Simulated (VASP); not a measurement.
# C (P2_1/m) in VASP: single point with PBEsol+D3(BJ)

Aim: the single point of C with PBEsol+D3(BJ).

Program: VASP 6.6.1. These are calculated values, not measurements. Logs are shortened: lines on timing, memory, paths and dates and some standing lists are left out, and cuts for length are marked.

## (1) The cell of the first run

The structure is monoclinic, space group P2_1/m (No. 11). Conventional cell: a = 3.577 Å, b = 2.458 Å, c = 9.837 Å, α = 90.00°, β = 96.66°, γ = 90.00°. C (site symmetry m) has 3 C at 1.42 Å within 1.9 Å. Within 1.9 Å of C (site symmetry m) lie 2 C at 1.42 Å. Within 1.9 Å of C (site symmetry m) lie 3 C at 1.42 Å. C (site symmetry m) has 3 C at 1.42 Å within 1.9 Å. C (site symmetry m) has 3 C at 1.42 Å within 1.9 Å.

## (2) Single point, PBEsol+D3(BJ)

Contents of INCAR:

```
ALGO = Normal
EDIFF = 1E-6
ENCUT = 520
GGA = PS
ISIF = 2
ISMEAR = 0
ISYM = 0
IVDW = 12
LASPH = T
LCHARG = T
LELF = T
LREAL = F
LVHAR = T
LWAVE = F
NBANDS = 31
NELM = 80
PREC = Accurate
SIGMA = 0.05
```

Contents of KPOINTS:

```
k-points
0
Gamma
  8 11 3
```

Contents of POSCAR:

```
C
1.0
    0.0000000000      1.4191802056     -3.2829684911
   -2.4580922212      0.0000000000      0.0000000000
    2.4580922212      9.9342614393      1.6414842456
C
10
Direct
    0.1335658746      0.4666334465      0.8666334465
    0.7335658746      0.6666334465      0.0666334465
    0.8335658745      0.3666334465      0.2666334465
   -0.0664341254      1.0666334465      0.4666334465
    0.0335658746      0.7666334465      0.6666334465
    0.7664341254      0.2333665535      0.1333665535
   -0.1335658745      0.9333665535      0.3333665535
   -0.0335658746      0.6333665535      0.5333665535
    0.0664341255      1.3333665535      0.7333665535
    0.1664341255      1.0333665535      0.9333665535
```

Potentials or basis: VASP PAW PBE potentials, release 64 (C).

Launch:

```
cat potpaw_PBE.64/C/POTCAR > POTCAR
mpirun -np 1 vasp_std > vasp.out
```

OUTCAR:

```text
EDIFF = 1E-6
   ENCUT = 520
   GGA = PS
   ISIF = 2
   ISMEAR = 0
   ISYM = 0
   IVDW = 12
   LASPH = T
   LREAL = F
   NELM = 80
   PREC = Accurate
 IVDW          = 12

 ion  position               nearest neighbor table
   1  0.134  0.467  0.867-  10 1.42  10 1.42   9 1.42
   2  0.734  0.667  0.067-   6 1.42   6 1.42
   3  0.834  0.367  0.267-   7 1.42   7 1.42   6 1.42
   4  0.934  0.067  0.467-   8 1.42   8 1.42   7 1.42
   5  0.034  0.767  0.667-   9 1.42   9 1.42   8 1.42
   6  0.766  0.233  0.133-   2 1.42   2 1.42   3 1.42
   7  0.866  0.933  0.333-   3 1.42   3 1.42   4 1.42
   8  0.966  0.633  0.533-   4 1.42   4 1.42   5 1.42
   9  0.066  0.333  0.733-   5 1.42   5 1.42   1 1.42
  10  0.166  0.033  0.933-   1 1.42   1 1.42

IMPORTANT INFORMATION: All symmetrisations will be switched off!
NOSYMM: (Re-)initialisation of all symmetry stuff for point group C_1.

----------------------------------------------------------------------------------------

                                     Primitive cell

  volume of cell :      85.8942

  direct lattice vectors                    reciprocal lattice vectors
     0.000000000  1.419180206 -3.282968491     0.000000000  0.046975477 -0.284295550
    -2.458092221  0.000000000  0.000000000    -0.406819562  0.093950953  0.040613650
     2.458092221  9.934261439  1.641484246     0.000000000  0.093950953  0.040613650

  length of vectors
     3.576584204  2.458092221 10.364662958     0.288150404  0.419497802  0.102353555

  position of ions in fractional coordinates (direct lattice)
     0.133565875  0.466633446  0.866633447
     0.733565875  0.666633447  0.066633446
     0.833565875  0.366633447  0.266633447
     0.933565875  0.066633446  0.466633446
     0.033565875  0.766633447  0.666633447
     0.766434125  0.233366553  0.133366553
     0.866434125  0.933366554  0.333366553
     0.966434125  0.633366553  0.533366554
     0.066434126  0.333366553  0.733366553
     0.166434125  0.033366554  0.933366554

  ion indices of the primitive-cell ions
   primitive index   ion index
                 1           1
                 2           2
                 3           3
                 4           4
                 5           5
                 6           6
                 7           7
                 8           8
                 9           9
                10          10

----------------------------------------------------------------------------------------

 KPOINTS: k-points

Automatic generation of k-mesh.
 Grid dimensions read from file:
 generate k-points for:    8   11    3

 Generating k-lattice:

  Cartesian coordinates                     Fractional coordinates (reciprocal lattice)
     0.000000000  0.005871935 -0.035536944     0.125000000  0.000000000  0.000000000
    -0.036983597  0.008540996  0.003692150     0.000000000  0.090909091  0.000000000
     0.000000000  0.031316984  0.013537883    -0.000000000  0.000000000  0.333333333

  Length of vectors
     0.036018800  0.038136164  0.034117852

  Shift w.r.t. Gamma in fractional coordinates (k-lattice)
     0.000000000  0.000000000  0.000000000

 -----------------------------------------------------------------------------
|                                                                             |
|           W    W    AA    RRRRR   N    N  II  N    N   GGGG   !!!           |
|           W    W   A  A   R    R  NN   N  II  NN   N  G    G  !!!           |
|           W    W  A    A  R    R  N N  N  II  N N  N  G       !!!           |
|           W WW W  AAAAAA  RRRRR   N  N N  II  N  N N  G  GGG   !            |
|           WW  WW  A    A  R   R   N   NN  II  N   NN  G    G                |
|           W    W  A    A  R    R  N    N  II  N    N   GGGG   !!!           |
|                                                                             |
|     Your reciprocal lattice and k-lattice belong to different lattice       |
|     classes:                                                                |
|                                                                             |
|        The reciprocal lattice is simple monoclinic,                         |
|        whereas your k-lattice is triclinic.                                 |
|                                                                             |
|     Results are often still useful ...                                      |
|                                                                             |
 -----------------------------------------------------------------------------

 WARNING: IBZKPT: internal override: KBLOWUP is changed to .FALSE.
      ... skipping the blow-up phase ...

 Subroutine IBZKPT returns following result:
 ===========================================

 Found    133 irreducible k-points:

 Following reciprocal coordinates:
            Coordinates               Weight
  0.000000  0.000000  0.000000      1.000000
  0.125000  0.000000  0.000000      2.000000
  0.250000  0.000000  0.000000      2.000000
  0.375000  0.000000  0.000000      2.000000
  0.500000  0.000000  0.000000      1.000000
  0.000000  0.090909 -0.000000      2.000000
[... 16 lines left out ...]
  0.125000  0.272727 -0.000000      2.000000
  0.250000  0.272727  0.000000      2.000000
 [... further k-points ...]
   k-points           NKPTS =    133   k-points in BZ     NKDIM =    133   number of bands    NBANDS=     31
   number of dos      NEDOS =    301   number of ions     NIONS =     10
   total plane-waves  NPLWV =  40320
   dimension x,y,z NGX =    28 NGY =   18 NGZ =   80
   dimension x,y,z NGXF=    56 NGYF=   36 NGZF=  160
   ions per type =              10
   NGX,Y,Z   is equivalent  to a cutoff of  13.01, 12.17, 12.83 a.u.
   NGXF,Y,Z  is equivalent  to a cutoff of  26.03, 24.35, 25.66 a.u.
 SYSTEM =  unknown system
   PREC   = accura    normal or accurate (medium, high low for compatibility)
   ISTART =      0    job   : 0-new  1-cont  2-samecut
   ICHARG =      2    charge: 1-file 2-atom 10-const
   ISPIN  =      1    spin polarized calculation?
   LNONCOLLINEAR =      F non collinear calculations
   LSORBIT =      F    spin-orbit coupling
   LASPH  =      T    aspherical Exc in radial PAW
   ENCUT  =  520.0 eV  38.22 Ry    6.18 a.u.   6.65  4.57 19.27*2*pi/ulx,y,z
   NELM   =     80;   NELMIN=  2; NELMDL= -5     # of ELM steps
   EDIFF  = 0.1E-05   stopping-criterion for ELM
   LREAL  =      F    real-space projection
   EDIFFG = 0.1E-04   stopping-criterion for IOM
   NSW    =      0    number of steps for IOM
   IBRION =     -1    ionic relax: 0-MD 1-quasi-New 2-CG
   NFREE  =      0    steps in history (QN), initial steepest desc. (CG)
   ISIF   =      2    stress and relaxation
   ISYM   =      0    0-nonsym 1-usesym 2-fastsym
   POTIM  = 0.5000    time-step for ionic-motion
   TEBEG  =    0.0;   TEEND  =   0.0 temperature during run
   PSTRESS=    0.0 pullay stress
   NELECT =      40.0000    total number of electrons
   NUPDOWN=      -1.0000    fix difference up-down
   EMIN   =  10.00;   EMAX   =-10.00  energy-range for DOS
   EFERMI =   0.00;   METHOD = LEGACY
   ISMEAR =     0;   SIGMA  =   0.05  broadening in eV -4-tet -1-fermi 0-gaus
   EFERMI_NEDOS =   21; number of points for ismear=-14 and -15
   IALGO  =     38    algorithm
   IMIX   =      4    mixing-type and parameters
     AMIX     =   0.40;   BMIX     =  1.00
     AMIX_MAG =   1.60;   BMIX_MAG =  1.00
  volume/ion in A,a.u.               =       8.59        57.96
  Fermi-wavevector in a.u.,A,eV,Ry     =   1.268938  2.397944 21.908137  1.610203
  Thomas-Fermi vector in A             =   2.402006
   LORBIT       =      0    0 simple, 1 ext, 2 COOP (PROOUT), +10 PAW based schemes
   GGA     = PS    functional components
   LHFCALC =     F    Hartree Fock is set to
   AEXX    =    0.0000 exact exchange contribution
   IVDW    =    12    specifies the selected vdW correction
   LEPSILON=     F    determine dielectric tensor
   LRPA    =     F    only Hartree local field effects (RPA)
 non-spin polarized calculation
 Gauss-broadening in eV      SIGMA  =   0.05
  energy-cutoff  :      520.00
  volume of cell :       85.89
 maximum number of plane-waves:      2333
   NGX = 13   NGY =  9   NGZ = 39

 number of electron      39.9999999 magnetization

 Free energy of the ion-electron system (eV)
  ---------------------------------------------------
  ext. energy  EPLUGINS =         0.00000000
  ---------------------------------------------------
  free energy    TOTEN  =       -89.98506068 eV

  energy without entropy =      -89.98016334  energy(sigma->0) =      -89.98261201

 E-fermi :   4.7483     XC(G=0): -10.8275

 val. band max:        4.7476786159   @ k =   0.3750   0.3636   0.0000
 cond. band min:       4.7500481604   @ k =  -0.3750   0.2727   0.3333
 fundamental gap:      0.0023695444
 Fermi energy:         4.7482932971

 k-point     1 :       0.0000    0.0000    0.0000
  band No.  band energies     occupation
      1     -14.9126      2.00000
      2     -13.9664      2.00000
      3     -13.7614      2.00000
      4     -11.1284      2.00000
      5     -10.6276      2.00000
      6      -6.6467      2.00000
[... 23 lines left out ...]
     30      13.2175      0.00000
     31      13.5741      0.00000

 k-point     2 :       0.1250    0.0000    0.0000
  band No.  band energies     occupation
      1     -14.8665      2.00000
      2     -13.9427      2.00000
      3     -13.7163      2.00000
      4     -11.1352      2.00000
      5     -10.6160      2.00000
      6      -6.6949      2.00000
[... 740 lines left out ...]
 k-point    24 :       0.2500    0.2727    0.0000
  band No.  band energies     occupation
      1     -13.3753      2.00000
      2     -12.8565      2.00000
      3     -11.9241      2.00000
      4     -10.4990      2.00000
      5      -8.8062      2.00000
      6      -6.6928      2.00000
[... 23 lines left out ...]
     30      13.9789      0.00000
     31      14.5501      0.00000

 [... further k-points ...]

------------------------ aborting loop because EDIFF is reached ----------------------------------------

 Edisp (eV)   -1.12443

 E8    (eV) :    -0.5462

  FORCE on cell =-STRESS in cart. coord.  units (eV):
  Direction    XX          YY          ZZ          XY          YZ          ZX
  --------------------------------------------------------------------------------------
  -------------------------------------------------------------------------------------
  Total       1.38896     1.66861    -0.10358     0.01674     1.11496     0.02270
  in kB      25.90824    31.12443    -1.93212     0.31230    20.79735     0.42339
  external pressure =       18.37 kB  Pullay stress =        0.00 kB

 VOLUME and BASIS-vectors are now :
 -----------------------------------------------------------------------------
  energy-cutoff  :      520.00
  volume of cell :       85.89
      direct lattice vectors                 reciprocal lattice vectors
     0.000000000  1.419180206 -3.282968491     0.000000000  0.046975477 -0.284295550
    -2.458092221  0.000000000  0.000000000    -0.406819562  0.093950953  0.040613650
     2.458092221  9.934261439  1.641484246     0.000000000  0.093950953  0.040613650

 POSITION                                       TOTAL-FORCE (eV/Angst)
 -----------------------------------------------------------------------------------
      0.98324      8.79892      0.98407        -0.001787      1.167106      0.589836
     -1.47486      1.70302     -2.29890         0.001319      0.594211      1.407019
     -0.24581      3.83179     -2.29890        -0.003728      0.985709      0.241131
      0.98324      5.96056     -2.29890        -0.005330      0.245612      0.011804
     -0.24581      6.67015      0.98407        -0.004443      0.393294      0.052012
     -0.24581      2.41261     -2.29726         0.001793     -1.167004     -0.589876
     -1.47486      4.54138     -2.29726         0.004478     -0.393231     -0.052036
     -0.24581      6.67015     -2.29726         0.005321     -0.245584     -0.011720
      0.98324      7.37974      0.98571         0.003688     -0.985681     -0.241203
      2.21228      9.50851      0.98571        -0.001311     -0.594431     -1.406965
 -----------------------------------------------------------------------------------
    total drift:                               -0.000012     -0.000161     -0.000068

  FREE ENERGIE OF THE ION-ELECTRON SYSTEM (eV)
  ---------------------------------------------------
  free  energy   TOTEN  =       -91.1094954126 eV

  energy  without entropy=      -91.1045980669  energy(sigma->0) =      -91.10704674
```

Wall time 2.3 min (1 thread of Intel Xeon 6975P-C (Granite Rapids), shared host); peak memory 0.34 GiB.

What came out:

| Quantity | Value |
| --- | --- |
| Free energy | -91.1095 eV |
| Pressure | 1.8 GPa |
| Largest force | 1.527 eV/Å |
| Band gap on the k mesh | zero (bands 20 and 21 overlap by 1.21 eV) |
| Dispersion energy per atom | -0.112 eV |

Forces in eV/Å, atoms in the order of the input:
```
C   -0.002  1.167  0.590
C    0.001  0.594  1.407
C   -0.004  0.986  0.241
C   -0.005  0.246  0.012
C   -0.004  0.393  0.052
C    0.002 -1.167 -0.590
C    0.004 -0.393 -0.052
C    0.005 -0.246 -0.012
C    0.004 -0.986 -0.241
C   -0.001 -0.594 -1.407
```

Caveat: the PAW data sets were made with another functional, which shifts forces and pressure a little.
